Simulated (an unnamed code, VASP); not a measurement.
# Zn2CdTe3 in VASP and in the unnamed code

Contents of INCAR:

```
PREC = Accurate
ENCUT = 600
EDIFF = 1E-6
ISMEAR = 0
SIGMA = 0.02
LREAL = F
LASPH = T
NELM = 100
ALGO = Normal
ISIF = 3
LWAVE = F
LCHARG = F
GGA = PE
IBRION = 2
NSW = 100
EDIFFG = -0.01
```

File KPOINTS:

```
Automatic mesh
0
Gamma
  6 6 2
```

File POSCAR:

```
Zn2CdTe3
1.0
    4.4560393319      0.0000000000      0.0000000000
   -2.2280196659      3.8590432617      0.0000000000
    0.0000000000      0.0000000000     22.1066887585
Zn Cd Te
4 2 6
Direct
    0.3333333333      0.6666666667      0.0017437404
    0.6666666667      0.3333333333      0.1618879874
    0.6666666667      0.3333333333      0.5013869682
    0.6666666667      0.3333333333      0.8411893623
    0.3333333333      0.6666666667      0.3340614406
    0.3333333333      0.6666666667      0.6735505282
    0.3333333333      0.6666666667      0.1231528706
    0.3333333333      0.6666666667      0.4628479481
    0.3333333333      0.6666666667      0.8023306776
    0.6666666667      0.3333333333      0.2828619665
    0.6666666667      0.3333333333      0.6223641773
    0.6666666667      0.3333333333      0.9626223128
```

Input for the unnamed code:

```yaml
crystal:
  lattice:
    - [4.4560393319, 0.0, 0.0]
    - [-2.2280196659, 3.8590432617, 0.0]
    - [0.0, 0.0, 22.1066887585]
  atoms:
    - { symbol: Zn, position: [0.3333333333, 0.6666666667, 0.0017437404] }
    - { symbol: Zn, position: [0.6666666667, 0.3333333333, 0.1618879874] }
    - { symbol: Zn, position: [0.6666666667, 0.3333333333, 0.5013869682] }
    - { symbol: Zn, position: [0.6666666667, 0.3333333333, 0.8411893623] }
    - { symbol: Cd, position: [0.3333333333, 0.6666666667, 0.3340614406] }
    - { symbol: Cd, position: [0.3333333333, 0.6666666667, 0.6735505282] }
    - { symbol: Te, position: [0.3333333333, 0.6666666667, 0.1231528706] }
    - { symbol: Te, position: [0.3333333333, 0.6666666667, 0.4628479481] }
    - { symbol: Te, position: [0.3333333333, 0.6666666667, 0.8023306776] }
    - { symbol: Te, position: [0.6666666667, 0.3333333333, 0.2828619665] }
    - { symbol: Te, position: [0.6666666667, 0.3333333333, 0.6223641773] }
    - { symbol: Te, position: [0.6666666667, 0.3333333333, 0.9626223128] }
basis:
  ecutwfc: 420
kpoints:
  mp_grid: { grid: [6, 6, 2] }
hamiltonian:
  xc: pbe
scf:
  occupations: { method: gaussian, width: 0.02 }
output:
  forces: true
  stress: true
  eigenvalues: true
  write_density: true
  write_potential: true
  elf: true
  volumetric_format: npy
relax:
  adjacent_minimum: "off"
  f_tol: 0.01
  max_steps: 80
  cell: { stress_tol: 0.05 }
```

Alike in both runs: task relaxation of cell and atoms; functional PBE; k mesh 6 × 6 × 2; occupations gaussian, width 0.02 eV; no spin polarisation.

```csv
,VASP,unnamed code
version,VASP 6.6.1,unnamed code
potentials or method,"VASP PAW PBE potentials, release 64 (Zn, Cd, Te), cutoff 600 eV","scalar-relativistic, plane waves, PAW"
valence electrons in the cell,108,184
```

```tsv
	VASP	unnamed code	unnamed code less VASP
gap on the k mesh at the Fermi level, each at its own relaxed structure (eV)	0.70	0.71	+0.013
relaxed volume (Å³/atom)	31.77	31.71	-0.052
relaxed length of the cell vector where the two differ most (Å)	22.131	22.112	-0.0187
```

VASP's potentials hold 108 valence electrons a cell and the unnamed code's 184, so a difference there can come from the potentials and not from the codes.

Spin-orbit coupling is off throughout.

Run times:

|  | VASP | unnamed code |
| --- | --- | --- |
| wall time | not given | 199 s |
| run on | 1 core | 1 thread |
| processor | virtual AMD Turin | Arm Neoverse V2 |
| launch command | `mpirun -np 1 vasp_std > vasp.out` | `dft run input.yaml --threads 1 --pin off --max-ram 2560MiB --backend cpu --events-out ev --progress --plain --runs-dir out` |

Each run was timed once on a host shared with other jobs, which can slow it. The unnamed code's time covers its whole relaxation, of 3 steps. The unnamed code was a development build.
